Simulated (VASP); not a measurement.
Runs of VASP 6.6.1 on HfC. The structure is that of space group Fm-3m (No. 225), or close to it. The cells are those of the table. 

```csv
level,cell,gap on the mesh (eV),pressure (GPa)
BLYP,"a = 3.323 Å, angles 60.0°, 2 atoms",none,(a)
BLYP,"a = 3.301 Å, angles 60.0°, 2 atoms",none,4.6
BLYP,"a = 3.278 Å, angles 60.0°, 2 atoms",none,9.8
PBEsol+D3(BJ),"a = 3.257 Å, angles 60.0°, 2 atoms",none,(b)
PBEsol+D3(BJ),"a = 3.278 Å, angles 60.0°, 2 atoms",none,-9.8
```

Alike in all rows: task single point; potentials or basis VASP PAW PBE potentials, release 64 (Hf_pv, C); no spin polarisation; k mesh 8 × 8 × 8; cutoff (eV) 600; smearing gaussian 0.05 eV.

Question: Estimate the missing entries.

Answer: (a) -0.1; (b) -5.2.

Caveats: the PAW data sets were made with another functional, which shifts forces and pressure a little; spin-orbit coupling is left out, which moves the levels of the heavy elements; the cell stands under pressure (at least some runs); the cell stands under tension (at least some runs).

A k mesh can miss the band edges, and the runs leave out spin-orbit coupling on Hf.

A gap of «none» marks levels without a gap at the run's occupations.

Wall times with 2 atoms in the input: PBEsol+D3(BJ) single point (2 runs), 12 to 13 s each; BLYP single point (3 runs), 15 to 38 s each. They ran on one MPI rank of Intel Xeon 8481C. Launch command: `mpirun -np 1 vasp_std > vasp.out`. Each time covers all that its run computed. The hosts were shared with other jobs.
